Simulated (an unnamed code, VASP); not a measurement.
**One calculation of CaSe, two programs**

```
Ca Se
1.0
     0.00000    2.95600    2.95600
     2.95600    0.00000    2.95600
     2.95600    2.95600    0.00000
Ca Se
1 1
Cartesian
  2.9560 2.9560 2.9560
  0.0000 0.0000 0.0000
```

Alike in both runs: task single point; functional PBE; k mesh 4 × 4 × 4; occupations gaussian, width 0.05 eV; no spin polarisation.

```csv
,VASP,unnamed code
version,VASP 6.6.1,unnamed code
potentials or method,"VASP PAW PBE potentials, release 64 (Ca_sv, Se)","scalar-relativistic, plane waves, PAW"
plane-wave cutoff (eV),520,420
valence electrons in the cell,16,26
```

```tsv
	VASP	unnamed code	unnamed code less VASP
gap on the k mesh at the Fermi level (eV)	2.01	2.02	+0.010
least direct gap on the mesh (eV)	2.95	2.96	+0.009
pressure (GPa)	1.5	1.3	-0.18
```

VASP's potentials hold 16 valence electrons a cell and the unnamed code's 26, so a difference there can come from the potentials and not from the codes.

The k mesh is coarse, so the values compare programs but aren't converged.

Run times:

- unnamed code: 0.37 s of wall time on 4 threads of an Arm Neoverse V2, started by `dft run input.yaml --threads 4 --pin off --max-ram 8192MiB --backend cpu --events-out ev --progress --plain --runs-dir out`.

Each time is that of a single run on a host shared with other jobs, which can slow it. A run may also have computed things that aren't shown. The unnamed code was a development build.
